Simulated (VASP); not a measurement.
# BeZn3Te (Cmmm) in VASP: single point with PBE

Aim: the single point of BeZn3Te with PBE.

Program: VASP 6.6.1. These are calculated values, not measurements. Logs are shortened: lines on timing, memory, paths and dates and some standing lists are left out, and cuts for length are marked.

## (1) The cell of the first run

The typed cell holds 5 atoms: a = 3.521 Å, b = 3.521 Å, c = 8.207 Å, α = 90.00°, β = 90.00°, γ = 89.98°.

The cell was generated, and may not be a known phase.

## (2) Single point, PBE

INCAR reads:

```
PREC = Accurate ; ENCUT = 600
EDIFF = 1E-6 ; ISMEAR = 0
SIGMA = 0.2 ; LREAL = F
LASPH = T ; NELM = 120
ALGO = Normal ; ISIF = 2
LWAVE = F ; LCHARG = F
GGA = PE ; NBANDS = 30
GGA_COMPAT = F
```

KPOINTS reads:

```
Automatic mesh
0
Gamma
  5 5 3
```

POSCAR reads:

```
BeZn3Te
1.0
    2.4902410083     -2.4893072355      0.0000000000
    2.4902410083      2.4893072355      0.0000000000
    0.0000000000      0.0000000000      8.2071479173
Be Zn Te
1 3 1
Direct
    0.5000000000      0.5000000000      0.0000000000
    0.0000000000      0.0000000000      0.6564847505
    0.0000000000      0.0000000000      0.3435152495
    0.5000000000      0.5000000000      0.5000000000
    0.0000000000      0.0000000000      0.0000000000
```

Potentials or basis: VASP PAW PBE potentials, release 64 (Be, Zn, Te).

The run is started by

```sh
$ cat potpaw_PBE.64/Be/POTCAR potpaw_PBE.64/Zn/POTCAR potpaw_PBE.64/Te/POTCAR > POTCAR
$ mpirun -np 1 vasp_std > vasp.out
```

OUTCAR:

```text
PREC = Accurate
   ENCUT = 600
   EDIFF = 1E-6
   ISMEAR = 0
   LREAL = F
   LASPH = T
   NELM = 120
   ISIF = 2
   GGA = PE

 ion  position               nearest neighbor table
   1  0.500  0.500  0.000-   5 2.49   5 2.49   5 2.49   5 2.49
   2  0.000  0.000  0.656-   3 2.57   4 2.80   4 2.80   4 2.80   4 2.80   5 2.82
   3  0.000  0.000  0.344-   2 2.57   4 2.80   4 2.80   4 2.80   4 2.80   5 2.82
   4  0.500  0.500  0.500-   2 2.80   3 2.80   2 2.80   3 2.80   2 2.80   3 2.80   2 2.80   3 2.80

   5  0.000  0.000  0.000-   1 2.49   1 2.49   1 2.49   1 2.49   3 2.82   2 2.82

  LATTYP: Found a base centered orthorhombic cell.
 ALAT       =     4.9786144710
 B/A-ratio  =     1.0003751135
 C/A-ratio  =     1.6484803081

  Lattice vectors:

 A1 = (  -2.4902410083,  -2.4893072355,   0.0000000000)
 A2 = (   2.4902410083,  -2.4893072355,   0.0000000000)
 A3 = (   0.0000000000,   0.0000000000,   8.2071479173)

Analysis of symmetry for initial positions (statically):
=====================================================================
 Subroutine PRICEL returns:
 Original cell was already a primitive cell.

 Routine SETGRP: Setting up the symmetry group for a
 base centered orthorhombic supercell.

 Subroutine GETGRP returns: Found  8 space group operations
 (whereof  8 operations were pure point group operations)
 out of a pool of  8 trial point group operations.

The static configuration has the point symmetry D_2h.

Analysis of symmetry for dynamics (positions and initial velocities):
=====================================================================
 Subroutine PRICEL returns:
 Original cell was already a primitive cell.

 Routine SETGRP: Setting up the symmetry group for a
 base centered orthorhombic supercell.

 Subroutine GETGRP returns: Found  8 space group operations
 (whereof  8 operations were pure point group operations)
 out of a pool of  8 trial point group operations.

The dynamic configuration has the point symmetry D_2h.

 Subroutine INISYM returns: Found  8 space group operations
 (whereof  8 operations are pure point group operations),
 and found     1 'primitive' translations

----------------------------------------------------------------------------------------

[... 88 lines left out ...]
   LASPH  =      T    aspherical Exc in radial PAW
   ENCUT  =  600.0 eV  44.10 Ry    6.64 a.u.   7.03  7.03 16.39*2*pi/ulx,y,z
   NELM   =    120;   NELMIN=  2; NELMDL= -5     # of ELM steps
   EDIFF  = 0.1E-05   stopping-criterion for ELM
   LREAL  =      F    real-space projection
   EDIFFG = 0.1E-04   stopping-criterion for IOM
   NSW    =      0    number of steps for IOM
   IBRION =     -1    ionic relax: 0-MD 1-quasi-New 2-CG
   NFREE  =      0    steps in history (QN), initial steepest desc. (CG)
   ISIF   =      2    stress and relaxation
   ISYM   =      2    0-nonsym 1-usesym 2-fastsym
   POTIM  = 0.5000    time-step for ionic-motion
   TEBEG  =    0.0;   TEEND  =   0.0 temperature during run
   PSTRESS=    0.0 pullay stress
   NELECT =      44.0000    total number of electrons
   NUPDOWN=      -1.0000    fix difference up-down
   EMIN   =  10.00;   EMAX   =-10.00  energy-range for DOS
   EFERMI =   0.00;   METHOD = LEGACY
   ISMEAR =     0;   SIGMA  =   0.20  broadening in eV -4-tet -1-fermi 0-gaus
   EFERMI_NEDOS =   21; number of points for ismear=-14 and -15
   IALGO  =     38    algorithm
   IMIX   =      4    mixing-type and parameters
     AMIX     =   0.40;   BMIX     =  1.00
     AMIX_MAG =   1.60;   BMIX_MAG =  1.00
  volume/ion in A,a.u.               =      20.35       137.33
  Fermi-wavevector in a.u.,A,eV,Ry     =   1.237974  2.339432 20.852026  1.532581
  Thomas-Fermi vector in A             =   2.372519
   LORBIT       =      0    0 simple, 1 ext, 2 COOP (PROOUT), +10 PAW based schemes
   GGA     = PE    functional components
   LHFCALC =     F    Hartree Fock is set to
   AEXX    =    0.0000 exact exchange contribution
   IVDW    =     0    specifies the selected vdW correction
   LEPSILON=     F    determine dielectric tensor
   LRPA    =     F    only Hartree local field effects (RPA)
 non-spin polarized calculation
 Gauss-broadening in eV      SIGMA  =   0.20
  energy-cutoff  :      600.00
  volume of cell :      101.75
 maximum number of plane-waves:      3410
   NGX = 15   NGY = 15   NGZ = 33

 number of electron      44.0000066 magnetization

 Free energy of the ion-electron system (eV)
  ---------------------------------------------------
  ext. energy  EPLUGINS =         0.00000000
  ---------------------------------------------------
  free energy    TOTEN  =        -8.53192884 eV

  energy without entropy =       -8.49337272  energy(sigma->0) =       -8.51265078

 E-fermi :   3.7848     XC(G=0):  -9.8264

 val. band max:        3.7768596317   @ k =   0.2000   0.0000   0.0000
 cond. band min:       3.9420185322   @ k =  -0.2000   0.2000   0.3333
 fundamental gap:      0.1651589005
 Fermi energy:         3.7847578426

 k-point     1 :       0.0000    0.0000    0.0000
  band No.  band energies     occupation
      1      -9.7544      2.00000
      2      -4.5981      2.00000
      3      -4.0320      2.00000
      4      -3.9539      2.00000
      5      -3.8495      2.00000
      6      -3.7054      2.00000
[... 583 lines left out ...]
     29       8.6191      0.00000
     30       8.7095      0.00000

------------------------ aborting loop because EDIFF is reached ----------------------------------------

  FORCE on cell =-STRESS in cart. coord.  units (eV):
  Direction    XX          YY          ZZ          XY          YZ          ZX
  --------------------------------------------------------------------------------------
  -------------------------------------------------------------------------------------
  Total        0.2123482      0.2255240      0.1155801     -0.0000000      0.0000000      0.0000000
  in kB        3.3436207      3.5510855      1.8199161     -0.0000000      0.0000000      0.0000000
  external PRESSURE =       2.9048741 kB  Pullay stress =       0.0000000 kB

 VOLUME and BASIS-vectors are now :
 -----------------------------------------------------------------------------
  energy-cutoff  :      600.00
  volume of cell :      101.75
      direct lattice vectors                 reciprocal lattice vectors
     2.490241008 -2.489307236  0.000000000     0.200783779 -0.200859096  0.000000000
     2.490241008  2.489307236  0.000000000     0.200783779  0.200859096  0.000000000
     0.000000000  0.000000000  8.207147917     0.000000000  0.000000000  0.121845008

 POSITION                                       TOTAL-FORCE (eV/Angst)
 -----------------------------------------------------------------------------------
      2.49024      0.00000      0.00000         0.000000      0.000000      0.000000
      0.00000      0.00000      5.38787         0.000000      0.000000      0.041607
      0.00000      0.00000      2.81928        -0.000000      0.000000     -0.041607
      2.49024      0.00000      4.10357         0.000000      0.000000      0.000000
      0.00000      0.00000      0.00000         0.000000      0.000000      0.000000
 -----------------------------------------------------------------------------------
    total drift:                               -0.000000      0.000000      0.000000

  FREE ENERGIE OF THE ION-ELECTRON SYSTEM (eV)
  ---------------------------------------------------
  free  energy   TOTEN  =        -8.5319288385 eV

  energy  without entropy=       -8.4933727197  energy(sigma->0) =       -8.51265078
```

OSZICAR:

```text
N       E                     dE             d eps       ncg     rms          rms(c)
DAV:   1     0.267660235329E+03    0.26766E+03   -0.22057E+04  1080   0.196E+03
DAV:   2     0.101598314347E+02   -0.25750E+03   -0.24861E+03  1092   0.381E+02
DAV:   3    -0.852083902235E+01   -0.18681E+02   -0.18280E+02  1240   0.106E+02
DAV:   4    -0.893476109835E+01   -0.41392E+00   -0.41297E+00  1230   0.142E+01
DAV:   5    -0.894108948582E+01   -0.63284E-02   -0.63279E-02  1190   0.167E+00    0.706E+00
DAV:   6    -0.855213827860E+01    0.38895E+00   -0.20237E+00  1364   0.211E+01    0.483E+00
DAV:   7    -0.853026098629E+01    0.21877E-01   -0.23852E-01  1158   0.697E+00    0.241E+00
DAV:   8    -0.853296488632E+01   -0.27039E-02   -0.60530E-02  1248   0.491E+00    0.398E-01
DAV:   9    -0.853200677307E+01    0.95811E-03   -0.10183E-02  1182   0.304E+00    0.113E-01
DAV:  10    -0.853192046974E+01    0.86303E-04   -0.27921E-03  1212   0.477E-01    0.552E-02
DAV:  11    -0.853191361833E+01    0.68514E-05   -0.41901E-04  1262   0.481E-01    0.201E-02
DAV:  12    -0.853192806832E+01   -0.14450E-04   -0.13090E-04  1212   0.201E-01    0.139E-02
DAV:  13    -0.853193022176E+01   -0.21534E-05   -0.18987E-05  1312   0.119E-01    0.873E-03
DAV:  14    -0.853192874656E+01    0.14752E-05   -0.71281E-06  1238   0.864E-02    0.165E-03
DAV:  15    -0.853192883849E+01   -0.91939E-07   -0.15291E-06   616   0.111E-02
   1 F= -.85319288E+01 E0= -.85126508E+01  d E =-.385561E-01
```

stdout:

```text
POSCAR found type information on POSCAR BeZnTe
 POSCAR found :  3 types and       5 ions
 scaLAPACK will be used
 LDA part: xc-table for (Slater+PW92), standard interpolation
 POSCAR, INCAR and KPOINTS ok, starting setup
 FFT: planning ... GRIDC
 FFT: planning ... GRID_SOFT
 FFT: planning ... GRID
 WAVECAR not read
 entering main loop
```

It used 64 s of CPU time on 1 thread of Intel(R) Xeon(R) Processor (Emerald Rapids), with other jobs on the host.

What came out:

```
Free energy            : -8.5319 eV
Pressure               : 0.3 GPa
Largest force          : 0.042 eV/Å
Band gap on the k mesh : zero (bands 22 and 23 overlap by 2.80 eV)
```

Forces on the atoms (eV/Å):
```
Be   0.000  0.000  0.000
Zn   0.000  0.000  0.042
Zn   0.000  0.000 -0.042
Zn   0.000  0.000  0.000
Te   0.000  0.000  0.000
```

Caveat: spin-orbit coupling is left out, which moves the levels of the heavy elements.

The gap in the log of VASP goes by the Fermi energy; the results here count the filled bands.